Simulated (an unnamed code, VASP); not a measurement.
**InSe2 in VASP and in the unnamed code**

File INCAR:

```
SYSTEM = InSe2
ALGO = Normal ; EDIFF = 1E-6
ENCUT = 500 ; GGA = PS
GGA_COMPAT = .False. ; ISIF = 2
ISMEAR = 0 ; LASPH = .True.
LCHARG = .False. ; LREAL = .False.
LWAVE = .False. ; NBANDS = 34
NELM = 120 ; PREC = Accurate
SIGMA = 0.15
```

File KPOINTS:

```
k-points
0
Gamma
  10 10 4
  0 0 0
```

POSCAR

```
InSe2
1.0
    3.8326248902      0.0000000000      0.0000000000
    0.0000000000      3.8326248902      0.0000000000
    0.0000000000      0.0000000000      9.3391386540
In Se
2 4
Direct
    0.0138133146      0.5000000000      0.7051305665
    0.5138133146      0.0000000000      0.2948694335
    0.0112265953      0.5000000000      0.3669976376
    0.5112265953      0.0000000000      0.6330023624
   -0.0313101343      0.0000000000     -0.0192737261
    0.4686898657      0.5000000000      0.0192737261
```

Input for the unnamed code:

```yaml
crystal:
  lattice:
    - [3.8326248902, 0.0, 0.0]
    - [0.0, 3.8326248902, 0.0]
    - [0.0, 0.0, 9.339138654]
  atoms:
    - { symbol: In, position: [0.0138133146, 0.5, 0.7051305665] }
    - { symbol: In, position: [0.5138133146, 0.0, 0.2948694335] }
    - { symbol: Se, position: [0.0112265953, 0.5, 0.3669976376] }
    - { symbol: Se, position: [0.5112265953, 0.0, 0.6330023624] }
    - { symbol: Se, position: [-0.0313101343, 0.0, -0.0192737261] }
    - { symbol: Se, position: [0.4686898657, 0.5, 0.0192737261] }
basis:
  ecutwfc: 420
kpoints:
  mp_grid: { grid: [10, 10, 4] }
hamiltonian:
  xc: pbesol
  pseudopotentials: { kind: paw, paw: { folder: soft_1 } }
scf:
  occupations: { method: gaussian, width: 0.15 }
output:
  forces: true
  stress: true
  eigenvalues: true
```

Change from the starting cell: mode 1 frozen in at -0.180 Å and mode 2 at -0.120 Å (largest displacements).

Alike in both runs: task single point; functional PBEsol; k mesh 10 × 10 × 4; occupations gaussian, width 0.15 eV; no spin polarisation.

|  | VASP | unnamed code |
| --- | --- | --- |
| version | VASP 6.6.1 | unnamed code |
| potentials or method | VASP PAW PBE potentials, release 64 (In_d, Se) | scalar-relativistic, plane waves, PAW |
| plane-wave cutoff (eV) | 500 | 420 |
| valence electrons in the cell | 50 | 90 |

The unnamed code gave:

* gap on the k mesh at the Fermi level (eV): none
* pressure (GPa): -0.1
* traceless stress, the component that is largest in VASP (GPa): -1.18
* rms of the force components (eV/Å): 0.068

Task: Estimate VASP's values.

Result: gap on the k mesh at the Fermi level (eV): none; pressure (GPa): 0.0; traceless stress, the component that is largest in VASP (GPa): -1.15; rms of the force components (eV/Å): 0.068.

VASP's potentials were made for PBE, not for PBEsol, and the unnamed code warns of the same on its side. Atom by atom the forces differ by 0.001 eV/Å (rms over components). A gap of «none» marks a metal or a gap that the smearing closes. The functional is the same, so the differences come from potentials, cutoffs and numerics. VASP's potentials hold 50 valence electrons a cell and the unnamed code's 90, so a difference there can come from the potentials and not from the codes.

How long it took:

|  | VASP | unnamed code |
| --- | --- | --- |
| wall time | not given | 23 s |
| run on | 1 core | 4 threads |
| processor | virtual AMD Turin | Arm Neoverse V2 |
| launch command | `mpirun -np 1 vasp_std > vasp.out` | `dft run input.yaml --threads 4 --pin off --max-ram 8192MiB --backend cpu --events-out ev --progress --plain --runs-dir out` |

Each run was timed once on a host shared with other jobs, which can slow it. A run may also have computed things that aren't shown. The unnamed code was a development build. These times show the scale of the cost.
